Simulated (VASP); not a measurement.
# CrNiC6N6 (Fm-3m) in VASP: further runs

Runs on CrNiC6N6. Level: PBE. Tasks: single point.

Everything below comes from runs of VASP 6.6.1. Logs are shortened: lines on timing, memory, paths and dates and some standing lists are left out, and cuts for length are marked.

### 1 The cell of the first run

Symmetry: Fm-3m, No. 225, cubic system. The conventional cell has a = 10.231 Å, b = 10.231 Å, c = 10.231 Å, α = 90.00°, β = 90.00°, γ = 90.00°. Cr (site symmetry m-3m) has 6 C at 1.94 Å within 2.6 Å. Within 2.7 Å of Ni (site symmetry m-3m) lie 6 N at 2.01 Å. Within 1.6 Å of C (site symmetry 4mm) lie 1 N at 1.17 Å. Within 1.6 Å of N (site symmetry 4mm) lie 1 C at 1.17 Å.

### 2 Single point, PBE, collinear spin, ferrimagnetic start

The input, INCAR:

```
SYSTEM = CrNiC6N6
ALGO     = Normal         ! electronic algorithm
EDIFF    = 1E-7           ! SCF threshold, eV
ENCUT    = 520            ! plane-wave cutoff, eV
GGA      = PE             ! functional
ISIF     = 2              ! what is computed and relaxed
ISMEAR   = 0              ! smearing method
ISPIN    = 2              ! spin polarisation
LASPH    = .TRUE.         ! aspherical terms in the spheres
LCHARG   = .FALSE.        ! write CHGCAR
LMAXMIX  = 4              ! l up to which the mixer works
LORBIT   = 11             ! projections on sites
LREAL    = .FALSE.        ! projectors in reciprocal space
LWAVE    = .FALSE.        ! write WAVECAR
MAGMOM   = -3 2 0 0 0 0 0 0 0 0 0 0 0 0 ! initial moments
NBANDS   = 55             ! bands
NELM     = 150            ! most SCF steps
PREC     = Accurate       ! precision mode
SIGMA    = 0.1            ! smearing width, eV
```

The input, KPOINTS:

```
k-points
0
G
  4 4 4
  0 0 0
```

The input, POSCAR:

```
CrNiC6N6
1.0
    0.0000000000      5.1155000000      5.1155000000
    5.1155000000      0.0000000000      5.1155000000
    5.1155000000      5.1155000000      0.0000000000
Cr Ni C N
1 1 6 6
Direct
    0.0000000000      0.0000000000      0.0000000000
    0.5000000000      0.5000000000      0.5000000000
    0.8105757000      0.1894243000      0.1894243000
    0.1894243000      0.8105757000      0.1894243000
    0.1894243000      0.1894243000      0.8105757000
    0.1894243000      0.8105757000      0.8105757000
    0.8105757000      0.1894243000      0.8105757000
    0.8105757000      0.8105757000      0.1894243000
    0.6962173800      0.3037826200      0.3037826200
    0.3037826200      0.6962173800      0.3037826200
    0.3037826200      0.3037826200      0.6962173800
    0.3037826200      0.6962173800      0.6962173800
    0.6962173800      0.3037826200      0.6962173800
    0.6962173800      0.6962173800      0.3037826200
```

Potentials or basis: VASP PAW PBE potentials, release 64 (Cr_pv, Ni, C, N).

Started as:

```console
> cat potpaw_PBE.64/Cr_pv/POTCAR potpaw_PBE.64/Ni/POTCAR potpaw_PBE.64/C/POTCAR potpaw_PBE.64/N/POTCAR > POTCAR
> mpirun -np 1 vasp_std > vasp.out
```

OUTCAR:

```text
SYSTEM = CrNiC6N6
   EDIFF = 1E-7
   ENCUT = 520
   GGA = PE
   ISIF = 2
   ISMEAR = 0
   ISPIN = 2
   LASPH = .TRUE.
   LORBIT = 11
   LREAL = .FALSE.
   NELM = 150
   PREC = Accurate

 ion  position               nearest neighbor table
   1  0.000  0.000  0.000-   3 1.94   4 1.94   5 1.94   6 1.94   7 1.94   8 1.94
   2  0.500  0.500  0.500-   9 2.01  10 2.01  11 2.01  12 2.01  13 2.01  14 2.01
   3  0.811  0.189  0.189-   9 1.17   1 1.94
   4  0.189  0.811  0.189-  10 1.17   1 1.94
   5  0.189  0.189  0.811-  11 1.17   1 1.94
   6  0.189  0.811  0.811-  12 1.17   1 1.94
   7  0.811  0.189  0.811-  13 1.17   1 1.94
   8  0.811  0.811  0.189-  14 1.17   1 1.94
   9  0.696  0.304  0.304-   3 1.17   2 2.01
  10  0.304  0.696  0.304-   4 1.17   2 2.01
  11  0.304  0.304  0.696-   5 1.17   2 2.01
  12  0.304  0.696  0.696-   6 1.17   2 2.01
  13  0.696  0.304  0.696-   7 1.17   2 2.01
  14  0.696  0.696  0.304-   8 1.17   2 2.01

  LATTYP: Found a face centered cubic cell.
 ALAT       =    10.2310000000

  Lattice vectors:

 A1 = (   0.0000000000,   5.1155000000,   5.1155000000)
 A2 = (   5.1155000000,   0.0000000000,   5.1155000000)
 A3 = (   5.1155000000,   5.1155000000,   0.0000000000)

Analysis of symmetry for initial positions (statically):
=====================================================================
 Subroutine PRICEL returns:
 Original cell was already a primitive cell.

 Routine SETGRP: Setting up the symmetry group for a
 face centered cubic supercell.

 Subroutine GETGRP returns: Found 48 space group operations
 (whereof 48 operations were pure point group operations)
 out of a pool of 48 trial point group operations.

The static configuration has the point symmetry O_h .

Analysis of symmetry for dynamics (positions and initial velocities):
=====================================================================
 Subroutine PRICEL returns:
 Original cell was already a primitive cell.

 Routine SETGRP: Setting up the symmetry group for a
 face centered cubic supercell.

 Subroutine GETGRP returns: Found 48 space group operations
 (whereof 48 operations were pure point group operations)
 out of a pool of 48 trial point group operations.

[... 183 lines left out ...]
      1     -43.0775      1.00000
      2     -43.0775      1.00000
      3     -43.0775      1.00000
      4     -18.9091      1.00000
      5     -18.6261      1.00000
      6     -18.6261      1.00000
[... 413 lines left out ...]
     49       4.0124      0.00000
     50       4.3820      0.00000
 Fermi energy:        -2.1370501020

 spin component 2

 k-point     1 :       0.0000    0.0000    0.0000
  band No.  band energies     occupation
      1     -45.3173      1.00000
      2     -45.3173      1.00000
      3     -45.3173      1.00000
      4     -18.9637      1.00000
      5     -18.6795      1.00000
      6     -18.6795      1.00000
[... 413 lines left out ...]
     49       3.8500      0.00000
     50       3.9808      0.00000
 [bands above 50 left out]

------------------------ aborting loop because EDIFF is reached ----------------------------------------

  FORCE on cell =-STRESS in cart. coord.  units (eV):
  Direction    XX          YY          ZZ          XY          YZ          ZX
  --------------------------------------------------------------------------------------
  -------------------------------------------------------------------------------------
  Total        2.8744286      2.8744286      2.8744286     -0.0000000      0.0000000      0.0000000
  in kB       17.2015607     17.2015607     17.2015607     -0.0000000      0.0000000      0.0000000
  external PRESSURE =      17.2015607 kB  Pullay stress =       0.0000000 kB

 VOLUME and BASIS-vectors are now :
 -----------------------------------------------------------------------------
  energy-cutoff  :      520.00
  volume of cell :      267.73
      direct lattice vectors                 reciprocal lattice vectors
     0.000000000  5.115500000  5.115500000    -0.097742156  0.097742156  0.097742156
     5.115500000  0.000000000  5.115500000     0.097742156 -0.097742156  0.097742156
     5.115500000  5.115500000  0.000000000     0.097742156  0.097742156 -0.097742156

 POSITION                                       TOTAL-FORCE (eV/Angst)
 -----------------------------------------------------------------------------------
      0.00000      0.00000      0.00000         0.000000      0.000000     -0.000000
      5.11550      5.11550      5.11550         0.000000      0.000000     -0.000000
      1.93800      5.11550      5.11550         1.324079      0.000000     -0.000000
      5.11550      1.93800      5.11550         0.000000      1.324079     -0.000000
      5.11550      5.11550      1.93800         0.000000      0.000000      1.324079
      8.29300      5.11550      5.11550        -1.324079      0.000000     -0.000000
      5.11550      8.29300      5.11550         0.000000     -1.324079     -0.000000
      5.11550      5.11550      8.29300         0.000000      0.000000     -1.324079
      3.10800      5.11550      5.11550         0.580321      0.000000     -0.000000
      5.11550      3.10800      5.11550         0.000000      0.580321     -0.000000
      5.11550      5.11550      3.10800         0.000000      0.000000      0.580321
      7.12300      5.11550      5.11550        -0.580321      0.000000     -0.000000
      5.11550      7.12300      5.11550         0.000000     -0.580321     -0.000000
      5.11550      5.11550      7.12300         0.000000      0.000000     -0.580321
 -----------------------------------------------------------------------------------
    total drift:                               -0.000000     -0.000000      0.000000

  FREE ENERGIE OF THE ION-ELECTRON SYSTEM (eV)
  ---------------------------------------------------
  free  energy   TOTEN  =      -113.1766191754 eV

  energy  without entropy=     -113.1171391331  energy(sigma->0) =     -113.14687915

 total charge

# of ion       s       p       d       tot
------------------------------------------
    1        0.426   6.652   4.214  11.293
    2        0.390   0.597   8.060   9.046
    3        0.965   1.637   0.000   2.602
    4        0.965   1.637   0.000   2.602
    5        0.965   1.637   0.000   2.602
    6        0.965   1.637   0.000   2.602
    7        0.965   1.637   0.000   2.602
    8        0.965   1.637   0.000   2.602
    9        1.299   2.566   0.000   3.865
   10        1.299   2.566   0.000   3.865
   11        1.299   2.566   0.000   3.865
   12        1.299   2.566   0.000   3.865
   13        1.299   2.566   0.000   3.865
   14        1.299   2.566   0.000   3.865
--------------------------------------------------
tot         14.402  32.463  12.274  59.139

 magnetization (x)

# of ion       s       p       d       tot
------------------------------------------
    1       -0.013  -0.040  -2.184  -2.237
    2        0.002   0.003   0.925   0.929
    3        0.013   0.034   0.000   0.047
    4        0.013   0.034   0.000   0.047
    5        0.013   0.034   0.000   0.047
    6        0.013   0.034   0.000   0.047
    7        0.013   0.034   0.000   0.047
    8        0.013   0.034   0.000   0.047
    9        0.011  -0.060   0.000  -0.049
   10        0.011  -0.060   0.000  -0.049
   11        0.011  -0.060   0.000  -0.049
   12        0.011  -0.060   0.000  -0.049
   13        0.011  -0.060   0.000  -0.049
   14        0.011  -0.060   0.000  -0.049
--------------------------------------------------
tot          0.133  -0.193  -1.260  -1.320
```

It took 11 min on 1 thread of Intel Xeon Platinum 8488C (Sapphire Rapids), shared host; peak memory 0.61 GiB.

What came out:

```yaml
Free_energy: -113.1766 eV
Pressure: 1.7 GPa
Largest_force: 1.324 eV/Å
Net_moment: -1.62 μB per cell
Site_moments: Cr -2.24; Ni +0.93; C +0.05; N -0.05 μB
Valence_electrons_inside_the_program's_atomic_spheres: Cr 11.29; Ni 9.05; C 2.60; N 3.87
```

Forces on the atoms (eV/Å):
```
Cr   0.000  0.000  0.000
Ni   0.000  0.000  0.000
C    1.324  0.000  0.000
C    0.000  1.324  0.000
C    0.000  0.000  1.324
C   -1.324  0.000  0.000
C    0.000 -1.324  0.000
C    0.000  0.000 -1.324
N    0.580  0.000  0.000
N    0.000  0.580  0.000
N    0.000  0.000  0.580
N   -0.580  0.000  0.000
N    0.000 -0.580  0.000
N    0.000  0.000 -0.580
```

Caveat: forces of over 1 eV/Å act on the atoms, so gaps and moduli don't describe the material at rest. With open d or f shells a metallic result of PBE can be an artefact of self-interaction; +U or a hybrid may open a gap.

### 3 Single point, PBE, collinear spin, ferrimagnetic start

This run uses another cell than the first one, of 19.42 Å³/atom.

The input, INCAR:

```
PREC = Accurate
ENCUT = 520
EDIFF = 1E-6
ISMEAR = 0
SIGMA = 0.1
LREAL = F
LASPH = T
NELM = 150
ALGO = Normal
ISIF = 2
LWAVE = F
LCHARG = F
ISPIN = 2
MAGMOM = -3 2 0 0 0 0 0 0 0 0 0 0 0 0
LORBIT = 11
LMAXMIX = 4
GGA = PE
NBANDS = 55
```

The input, KPOINTS:

```
regular mesh
0
Gamma
  4 4 4
```

The input, POSCAR:

```
CrNiC6N6
1.0
    0.0000000000      5.1421014333      5.1421014333
    5.1421014333      0.0000000000      5.1421014333
    5.1421014333      5.1421014333      0.0000000000
Cr Ni C N
1 1 6 6
Direct
    0.0000000000      0.0000000000      0.0000000000
    0.5000000000      0.5000000000      0.5000000000
    0.8015687852      0.1984312148      0.1984312148
    0.1984312148      0.8015687852      0.1984312148
    0.1984312148      0.1984312148      0.8015687852
    0.1984312148      0.8015687852      0.8015687852
    0.8015687852      0.1984312148      0.8015687852
    0.8015687852      0.8015687852      0.1984312148
    0.6883529371      0.3116470629      0.3116470629
    0.3116470629      0.6883529371      0.3116470629
    0.3116470629      0.3116470629      0.6883529371
    0.3116470629      0.6883529371      0.6883529371
    0.6883529371      0.3116470629      0.6883529371
    0.6883529371      0.6883529371      0.3116470629
```

Potentials or basis: VASP PAW PBE potentials, release 64 (Cr_pv, Ni, C, N).

Started as:

```console
> cat potpaw_PBE.64/Cr_pv/POTCAR potpaw_PBE.64/Ni/POTCAR potpaw_PBE.64/C/POTCAR potpaw_PBE.64/N/POTCAR > POTCAR
> mpirun -np 1 vasp_std > vasp.out
```

Run time: 8.5 min. Hardware: 1 thread of Intel Xeon Platinum 8488C (Sapphire Rapids), shared host; peak memory 0.61 GiB.

It converged, with:

- Free energy: -113.7733 eV
- Pressure: 0.5 GPa
- Largest force: 0.483 eV/Å
- Band gap on the k mesh: zero (filled and empty bands overlap)
- Net moment: 4.00 μB per cell
- Site moments: Cr +2.58; Ni +0.74; C -0.05; N +0.11 μB
- Valence electrons inside the program's atomic spheres: Cr 10.89; Ni 9.31; C 2.58; N 3.89

Forces on the atoms (eV/Å):
```
Cr   0.000  0.000  0.000
Ni   0.000  0.000  0.000
C   -0.465  0.000  0.000
C    0.000 -0.465  0.000
C    0.000  0.000 -0.465
C    0.465  0.000  0.000
C    0.000  0.465  0.000
C    0.000  0.000  0.465
N    0.483  0.000  0.000
N    0.000  0.483  0.000
N    0.000  0.000  0.483
N   -0.483  0.000  0.000
N    0.000 -0.483  0.000
N    0.000  0.000 -0.483
```

Levels at points of the mesh, in eV from the Fermi level:
Spin up:
| k point | band 36 | band 37 | band 38 | band 39 | band 40 | band 41 | band 42 | band 43 | band 44 | band 45 |
| --- | --- | --- | --- | --- | --- | --- | --- | --- | --- | --- |
| (0.00, 0.00, 0.00) | -2.12 | -0.48 | -0.48 | -0.48 | -0.14 | -0.14 | 4.13 | 4.14 | 4.93 | 4.93 |
| (0.50, 0.00, 0.00) | -1.85 | -0.49 | -0.46 | -0.46 | 0.11 | 0.11 | 4.02 | 4.02 | 5.02 | 5.06 |
| (0.50, 0.50, 0.00) | -1.87 | -0.48 | -0.30 | -0.30 | -0.14 | -0.07 | 3.95 | 4.17 | 4.92 | 5.11 |
Spin down:
| k point | band 32 | band 33 | band 34 | band 35 | band 36 | band 37 | band 38 | band 39 | band 40 | band 41 |
| --- | --- | --- | --- | --- | --- | --- | --- | --- | --- | --- |
| (0.00, 0.00, 0.00) | -2.01 | -2.01 | -1.99 | -1.99 | -1.99 | 0.98 | 0.98 | 1.68 | 1.68 | 1.68 |
| (0.50, 0.00, 0.00) | -2.04 | -2.04 | -1.63 | -1.63 | -1.55 | 1.13 | 1.13 | 1.72 | 1.79 | 1.79 |
| (0.50, 0.50, 0.00) | -2.01 | -1.99 | -1.78 | -1.52 | -1.52 | 0.98 | 1.03 | 1.69 | 2.00 | 2.00 |

With open d or f shells a metallic result of PBE can be an artefact of self-interaction; +U or a hybrid may open a gap.
